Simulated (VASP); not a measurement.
# BaTiO3 (P4/mmm) in VASP: further runs, part 3 of 3

VASP 6.6.1. Earlier steps stand in the parts before.

### 6 Single point, r2SCAN

This run uses another cell than the first one, of 17.38 Å³/atom.

POSCAR

```
BaTiO3
1.0
    4.1535916700      0.0000000000      0.0000000000
    0.0000000000      4.1535916700      0.0000000000
    0.0000000000      0.0000000000      5.0356130000
Ba Ti O
1 1 3
Direct
    0.0000000000      0.0000000000      0.0000000000
    0.5000000000      0.5000000000      0.5000000000
    0.0000000000      0.5000000000      0.5000000000
    0.5000000000      0.0000000000      0.5000000000
    0.0000000000      0.0000000000      0.5000000000
```

INCAR.step1

```
SYSTEM = BaTiO3
ALGO = Normal ; EDIFF = 1E-5
ENCUT = 660 ; GGA = PE
GGA_COMPAT = .FALSE. ; ISMEAR = -1
LASPH = .TRUE. ; LCHARG = .FALSE.
LREAL = .FALSE. ; LWAVE = .TRUE.
NBANDS = 28 ; NELM = 120
PREC = Accurate ; SIGMA = 0.05
```

INCAR.step2

```
SYSTEM = BaTiO3
ALGO = Normal ; EDIFF = 1E-6
ENCUT = 660 ; GGA_COMPAT = .FALSE.
ISIF = 2 ; ISMEAR = -1
ISTART = 1 ; LASPH = .TRUE.
LCHARG = .FALSE. ; LMIXTAU = .TRUE.
LREAL = .FALSE. ; LWAVE = .FALSE.
METAGGA = R2SCAN ; NBANDS = 28
NELM = 120 ; PREC = Accurate
SIGMA = 0.05
```

KPOINTS

```
k-points
0
G
  6 6 4
  0 0 0
```

Potentials or basis: VASP PAW PBE potentials, release 64 (Ba_sv, Ti_sv, O).

The run is started by

```sh
$ cat potpaw_PBE.64/Ba_sv/POTCAR potpaw_PBE.64/Ti_sv/POTCAR potpaw_PBE.64/O/POTCAR > POTCAR
$ cp INCAR.step1 INCAR
$ mpirun -np 1 vasp_std > vasp.out
$ cp INCAR.step2 INCAR
$ mpirun -np 1 vasp_std > vasp.out
```

OUTCAR:

```text
SYSTEM = BaTiO3
   EDIFF = 1E-6
   ENCUT = 660
   ISIF = 2
   ISMEAR = -1
   ISTART = 1
   LASPH = .TRUE.
   LREAL = .FALSE.
   METAGGA = R2SCAN
   NELM = 120
   PREC = Accurate

 ion  position               nearest neighbor table
   1  0.000  0.000  0.000-   5 2.52   5 2.52   3 3.26   3 3.26   4 3.26   4 3.26   3 3.26   3 3.26
                             4 3.26   4 3.26
   2  0.500  0.500  0.500-   3 2.08   4 2.08   4 2.08   3 2.08
   3  0.000  0.500  0.500-   2 2.08   2 2.08   1 3.26   1 3.26   1 3.26   1 3.26
   4  0.500  0.000  0.500-   2 2.08   2 2.08   1 3.26   1 3.26   1 3.26   1 3.26
   5  0.000  0.000  0.500-   1 2.52   1 2.52

  LATTYP: Found a simple tetragonal cell.
 ALAT       =     4.1535916700
 C/A-ratio  =     1.2123514780

  Lattice vectors:

 A1 = (   4.1535916700,   0.0000000000,   0.0000000000)
 A2 = (   0.0000000000,   4.1535916700,   0.0000000000)
 A3 = (   0.0000000000,   0.0000000000,   5.0356130000)

Analysis of symmetry for initial positions (statically):
=====================================================================
 Subroutine PRICEL returns:
 Original cell was already a primitive cell.

 Routine SETGRP: Setting up the symmetry group for a
 simple tetragonal supercell.

 Subroutine GETGRP returns: Found 16 space group operations
 (whereof 16 operations were pure point group operations)
 out of a pool of 16 trial point group operations.

The static configuration has the point symmetry D_4h.

Analysis of symmetry for dynamics (positions and initial velocities):
=====================================================================
 Subroutine PRICEL returns:
 Original cell was already a primitive cell.

 Routine SETGRP: Setting up the symmetry group for a
 simple tetragonal supercell.

 Subroutine GETGRP returns: Found 16 space group operations
 (whereof 16 operations were pure point group operations)
 out of a pool of 16 trial point group operations.

The dynamic configuration has the point symmetry D_4h.

 Subroutine INISYM returns: Found 16 space group operations
 (whereof 16 operations are pure point group operations),
 and found     1 'primitive' translations

----------------------------------------------------------------------------------------

                                     Primitive cell

  volume of cell :      86.8760

  direct lattice vectors                    reciprocal lattice vectors
     4.153591670  0.000000000  0.000000000     0.240755491  0.000000000  0.000000000
     0.000000000  4.153591670  0.000000000     0.000000000  0.240755491  0.000000000
     0.000000000  0.000000000  5.035613000     0.000000000  0.000000000  0.198585555

  length of vectors
     4.153591670  4.153591670  5.035613000     0.240755491  0.240755491  0.198585555

  position of ions in fractional coordinates (direct lattice)
     0.000000000  0.000000000  0.000000000
     0.500000000  0.500000000  0.500000000
     0.000000000  0.500000000  0.500000000
     0.500000000  0.000000000  0.500000000
     0.000000000  0.000000000  0.500000000

  ion indices of the primitive-cell ions
   primitive index   ion index
                 1           1
                 2           2
                 3           3
                 4           4
                 5           5

----------------------------------------------------------------------------------------

 KPOINTS: k-points

Automatic generation of k-mesh.
 Grid dimensions read from file:
 generate k-points for:    6    6    4

 Generating k-lattice:

  Cartesian coordinates                     Fractional coordinates (reciprocal lattice)
     0.040125915  0.000000000  0.000000000     0.166666667  0.000000000  0.000000000
     0.000000000  0.040125915  0.000000000     0.000000000  0.166666667  0.000000000
     0.000000000  0.000000000  0.049646389     0.000000000  0.000000000  0.250000000

  Length of vectors
     0.040125915  0.040125915  0.049646389

  Shift w.r.t. Gamma in fractional coordinates (k-lattice)
     0.000000000  0.000000000  0.000000000

 Subroutine IBZKPT returns following result:
 ===========================================

 Found     30 irreducible k-points:

 Following reciprocal coordinates:
            Coordinates               Weight
  0.000000  0.000000  0.000000      1.000000
  0.166667  0.000000  0.000000      4.000000
  0.333333  0.000000  0.000000      4.000000
  0.500000  0.000000  0.000000      2.000000
  0.166667  0.166667  0.000000      4.000000
  0.333333  0.166667  0.000000      8.000000
[... 16 lines left out ...]
  0.333333  0.000000  0.500000      4.000000
  0.500000  0.000000  0.500000      2.000000
 [... further k-points ...]
   k-points           NKPTS =     30   k-points in BZ     NKDIM =     30   number of bands    NBANDS=     28
   number of dos      NEDOS =    301   number of ions     NIONS =      5
   total plane-waves  NPLWV =  54432
   dimension x,y,z NGX =    36 NGY =   36 NGZ =   42
   dimension x,y,z NGXF=    72 NGYF=   72 NGZF=   84
   ions per type =               1   1   3
   NGX,Y,Z   is equivalent  to a cutoff of  14.41, 14.41, 13.87 a.u.
   NGXF,Y,Z  is equivalent  to a cutoff of  28.82, 28.82, 27.73 a.u.
 SYSTEM =  BaTiO3
   PREC   = accura    normal or accurate (medium, high low for compatibility)
   ISTART =      1    job   : 0-new  1-cont  2-samecut
   ICHARG =      0    charge: 1-file 2-atom 10-const
   ISPIN  =      1    spin polarized calculation?
   LNONCOLLINEAR =      F non collinear calculations
   LSORBIT =      F    spin-orbit coupling
   LASPH  =      T    aspherical Exc in radial PAW
   ENCUT  =  660.0 eV  48.51 Ry    6.96 a.u.   8.70  8.70 10.55*2*pi/ulx,y,z
   NELM   =    120;   NELMIN=  2; NELMDL=  0     # of ELM steps
   EDIFF  = 0.1E-05   stopping-criterion for ELM
   LREAL  =      F    real-space projection
   EDIFFG = 0.1E-04   stopping-criterion for IOM
   NSW    =      0    number of steps for IOM
   IBRION =     -1    ionic relax: 0-MD 1-quasi-New 2-CG
   NFREE  =      0    steps in history (QN), initial steepest desc. (CG)
   ISIF   =      2    stress and relaxation
   ISYM   =      2    0-nonsym 1-usesym 2-fastsym
   POTIM  = 0.5000    time-step for ionic-motion
   TEBEG  =    0.0;   TEEND  =   0.0 temperature during run
   PSTRESS=    0.0 pullay stress
   NELECT =      40.0000    total number of electrons
   NUPDOWN=      -1.0000    fix difference up-down
   EMIN   =  10.00;   EMAX   =-10.00  energy-range for DOS
   EFERMI =   0.00;   METHOD = LEGACY
   ISMEAR =    -1;   SIGMA  =   0.05  broadening in eV -4-tet -1-fermi 0-gaus
   EFERMI_NEDOS =   21; number of points for ismear=-14 and -15
   IALGO  =     38    algorithm
   IMIX   =      4    mixing-type and parameters
     AMIX     =   0.40;   BMIX     =  1.00
     AMIX_MAG =   1.60;   BMIX_MAG =  1.00
  volume/ion in A,a.u.               =      17.38       117.25
  Fermi-wavevector in a.u.,A,eV,Ry     =   1.264139  2.388876 21.742757  1.598048
  Thomas-Fermi vector in A             =   2.397460
   LORBIT       =      0    0 simple, 1 ext, 2 COOP (PROOUT), +10 PAW based schemes
   METAGGA = R2SCAN    functional components
   LHFCALC =     F    Hartree Fock is set to
   AEXX    =    0.0000 exact exchange contribution
   IVDW    =     0    specifies the selected vdW correction
   LEPSILON=     F    determine dielectric tensor
   LRPA    =     F    only Hartree local field effects (RPA)
 non-spin polarized calculation
  energy-cutoff  :      660.00
  volume of cell :       86.88
 maximum number of plane-waves:      3374
 NGX is ok and might be reduce to    36

 number of electron      40.0000006 magnetization

 Free energy of the ion-electron system (eV)
  ---------------------------------------------------
  ext. energy  EPLUGINS =         0.00000000
  ---------------------------------------------------
  free energy    TOTEN  =       -64.37140642 eV

  energy without entropy =      -64.35716548  energy(sigma->0) =      -64.36428595

 E-fermi :   4.1231     XC(G=0): -10.2796

 val. band max:        4.1152700758   @ k =   0.3333   0.3333   0.5000
 cond. band min:       4.1382681214   @ k =   0.5000   0.3333   0.5000
 fundamental gap:      0.0229980455
 Fermi energy:         4.1231294117

 k-point     1 :       0.0000    0.0000    0.0000
  band No.  band energies     occupation
      1     -56.6147      2.00000
      2     -31.9114      2.00000
      3     -31.9114      2.00000
      4     -31.5225      2.00000
      5     -24.7077      2.00000
      6     -17.1957      2.00000
[... 20 lines left out ...]
     27       6.0595      0.00000
[... 691 lines left out ...]
      6     -16.6146      2.00000
[... 20 lines left out ...]
     27       6.6966      0.00000
     28       8.2353      0.00000

 [... further k-points ...]
[... 5 lines left out ...]
  --------------------------------------------------------------------------------------
  -------------------------------------------------------------------------------------
  Total       -2.7650034     -2.7650034     -1.0127448      0.0000000      0.0000000      0.0000000
  in kB      -50.9925002    -50.9925002    -18.6771515      0.0000000      0.0000000      0.0000000
  external PRESSURE =     -40.2207173 kB  Pullay stress =       0.0000000 kB

 VOLUME and BASIS-vectors are now :
 -----------------------------------------------------------------------------
  energy-cutoff  :      660.00
  volume of cell :       86.88
      direct lattice vectors                 reciprocal lattice vectors
     4.153591670  0.000000000  0.000000000     0.240755491  0.000000000  0.000000000
     0.000000000  4.153591670  0.000000000     0.000000000  0.240755491  0.000000000
     0.000000000  0.000000000  5.035613000     0.000000000  0.000000000  0.198585555

 POSITION                                       TOTAL-FORCE (eV/Angst)
 -----------------------------------------------------------------------------------
      0.00000      0.00000      0.00000         0.000000      0.000000      0.000000
      2.07680      2.07680      2.51781         0.000000      0.000000      0.000000
      0.00000      2.07680      2.51781         0.000000      0.000000      0.000000
      2.07680      0.00000      2.51781         0.000000      0.000000      0.000000
      0.00000      0.00000      2.51781         0.000000      0.000000      0.000000
 -----------------------------------------------------------------------------------
    total drift:                                0.000000      0.000000      0.000000

  FREE ENERGIE OF THE ION-ELECTRON SYSTEM (eV)
  ---------------------------------------------------
  free  energy   TOTEN  =       -64.3714064244 eV

  energy  without entropy=      -64.3571654840  energy(sigma->0) =      -64.36428595
```

It took 5.9 min on 1 thread of Intel Xeon Platinum 8375C at 2.90GHz (Ice Lake), shared host; peak memory 0.31 GiB.

What came out:

| Property | Result |
| --- | --- |
| Free energy | -64.3714 eV |
| Pressure | -4.0 GPa |
| Band gap on the k mesh | zero (bands 20 and 21 overlap by 2.05 eV) |

Levels at points of the mesh, in eV from the Fermi level:
| k point | band 16 | band 17 | band 18 | band 19 | band 20 | band 21 | band 22 | band 23 | band 24 | band 25 |
| --- | --- | --- | --- | --- | --- | --- | --- | --- | --- | --- |
| (0.00, 0.00, 0.00) | -4.00 | -3.77 | -2.06 | -1.57 | 0.15 | 0.29 | 0.29 | 1.45 | 1.45 | 1.63 |
| (0.50, 0.00, 0.00) | -4.54 | -3.04 | -1.98 | -1.77 | -0.85 | 0.46 | 0.77 | 1.47 | 1.66 | 1.79 |
| (0.50, 0.50, 0.00) | -3.98 | -2.84 | -2.30 | -2.30 | -2.01 | -1.67 | 1.67 | 1.67 | 2.07 | 3.06 |
| (0.00, 0.00, 0.50) | -4.00 | -3.99 | -3.02 | -0.11 | 0.19 | 0.39 | 0.39 | 0.54 | 1.44 | 1.44 |
| (0.50, 0.00, 0.50) | -4.15 | -3.23 | -3.02 | -2.18 | -0.17 | 0.17 | 0.77 | 1.58 | 1.76 | 2.13 |
| (0.50, 0.50, 0.50) | -3.97 | -3.96 | -2.83 | -2.50 | -2.50 | -0.51 | 0.08 | 1.65 | 1.65 | 2.07 |

Caveat: the cell stands under tension; the PAW data sets were made with another functional, which shifts forces and pressure a little; spin-orbit coupling is left out, which moves the levels of the heavy elements.

### 7 The runs side by side

```csv
cell,gap on the mesh (eV),pressure (GPa)
"a = 4.071, b = 4.071, c = 5.036 Å, 5 atoms",none,0.2
"a = 4.092, b = 4.092, c = 5.036 Å, 5 atoms",none,-1.0
"a = 4.112, b = 4.112, c = 5.036 Å, 5 atoms",none,-2.1
"a = 4.133, b = 4.133, c = 5.036 Å, 5 atoms",none,-3.1
"a = 4.154, b = 4.154, c = 5.036 Å, 5 atoms",none,-4.0
```

Alike in all rows: task single point; level r2SCAN; potentials or basis VASP PAW PBE potentials, release 64 (Ba_sv, Ti_sv, O); no spin polarisation; k mesh 6 × 6 × 4; cutoff (eV) 660; smearing fermi-dirac 0.05 eV.

Caveats: the PAW data sets were made with another functional, which shifts forces and pressure a little; spin-orbit coupling is left out, which moves the levels of the heavy elements; the cell stands under tension (at least some runs).

Absolute energies hang on the potentials; compare differences alone.

The gap in the log of VASP goes by the Fermi energy; the results here count the filled bands.